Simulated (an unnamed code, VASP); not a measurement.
## PPt: VASP beside the unnamed code

```
CELL_PARAMETERS angstrom
0.00000 2.50850 2.50850
2.50850 0.00000 2.50850
2.50850 2.50850 0.00000
ATOMIC_POSITIONS crystal
P 0.00000 0.00000 0.00000
Pt 0.50000 0.50000 0.50000
```

Alike in both runs: functional PBE; k mesh 6 × 6 × 6; no spin polarisation.

The unnamed code relaxed the structure, and its values are those at the end. VASP's run is a single point on that final structure, the one shown.

|  | VASP | unnamed code |
| --- | --- | --- |
| version | VASP 6.6.1 | unnamed code |
| potentials or method | VASP PAW PBE potentials, release 64 (P, Pt), cutoff 500 eV | PAW plane waves |
| occupations | methfessel-paxton of order 1, width 0.1791 eV | cold, width 0.1791 eV |
| valence electrons in the cell | 15 | 23 |

The unnamed code gave:

```
gap on the k mesh at the Fermi level (eV) : none
pressure (GPa)                            : 0.0
```

Q: Estimate VASP's values.

A: gap on the k mesh at the Fermi level (eV): none; pressure (GPa): -0.2.

A gap of «none» marks a metal or a gap that the smearing closes. VASP's potentials hold 15 valence electrons a cell and the unnamed code's 23, so a difference there can come from the potentials and not from the codes.

The k mesh is coarse, so the values compare programs but aren't converged. Neither program's run includes spin-orbit coupling.
